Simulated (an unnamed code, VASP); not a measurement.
**Two plane-wave programs on Pt**

Contents of POSCAR:

```
Pt
1.0
   -1.3839436438      1.3839436438      2.0759154658
    1.3839436438     -1.3839436438      2.0759154658
    1.3839436438      1.3839436438     -2.0759154658
Pt
1
Direct
    0.0000000000      0.0000000000      0.0000000000
```

Contents of INCAR.step1:

```
ALGO = Normal
EDIFF = 1E-4
ENCUT = 520
GGA = PE
ISMEAR = 0
LASPH = True
LCHARG = False
LREAL = False
LWAVE = True
NBANDS = 11
NELM = 60
PREC = Accurate
SIGMA = 0.15
```

The input INCAR.step2:

```
ALGO = Normal
EDIFF = 1E-6
ENCUT = 520
ISIF = 2
ISMEAR = 0
ISTART = 1
LASPH = True
LCHARG = True
LELF = True
LMIXTAU = True
LREAL = False
LVHAR = True
LWAVE = False
METAGGA = R2SCAN
NBANDS = 11
NELM = 60
PREC = Accurate
SIGMA = 0.15
```

File KPOINTS:

```
k-points
0
Gamma
  24 24 24
```

Input for the unnamed code:

```yaml
crystal:
  lattice:
    - [-1.3839436438, 1.3839436438, 2.0759154658]
    - [1.3839436438, -1.3839436438, 2.0759154658]
    - [1.3839436438, 1.3839436438, -2.0759154658]
  atoms:
    - { symbol: Pt, position: [0.0, 0.0, 0.0] }
basis:
  ecutwfc: 500
kpoints:
  mp_grid: { grid: [24, 24, 24] }
hamiltonian:
  xc: r2scan
scf:
  occupations: { method: gaussian, width: 0.15 }
output:
  forces: true
  stress: true
  eigenvalues: true
  write_density: true
  write_potential: true
  elf: true
  volumetric_format: npy
```

Alike in both runs: task single point; functional r2SCAN; k mesh 24 × 24 × 24; occupations gaussian, width 0.15 eV; no spin polarisation.

```csv
,VASP,unnamed code
version,VASP 6.6.1,unnamed code
potentials or method,"VASP PAW PBE potentials, release 64 (Pt)","scalar-relativistic, plane waves, PAW"
plane-wave cutoff (eV),520,500
valence electrons in the cell,10,18
```

```tsv
	VASP	unnamed code	unnamed code less VASP
gap on the k mesh at the Fermi level (eV)	none	none	-
pressure (GPa)	-8.6	-9.1	-0.52
traceless stress, the component that is largest in VASP (GPa)	-3.75	-3.69	+0.058
```

VASP's potentials were made for PBE, not for r2SCAN. A gap of «none» marks a metal or a gap that the smearing closes. The functional is the same, so the differences come from potentials, cutoffs and numerics. VASP's potentials hold 10 valence electrons a cell and the unnamed code's 18, so a difference there can come from the potentials and not from the codes.

Neither program's run includes spin-orbit coupling.

Time and hardware:

|  | unnamed code | VASP |
| --- | --- | --- |
| wall time | 56 s | not given |
| run on | 1 thread | 1 core |
| processor | Intel Xeon at 2.5 GHz (Skylake/Cascade Lake) | AMD EPYC 9R45 (Zen 5) |
| launch command | `dft run input.yaml --threads 1 --pin off --max-ram 2560MiB --backend cpu --events-out ev --progress --plain --runs-dir out` | `mpirun -np 1 vasp_std > vasp.out` |

Each time is that of a single run on a shared host, so it is rough. A run may also have computed things that aren't shown. The unnamed code was a development build. These times show the scale of the cost.
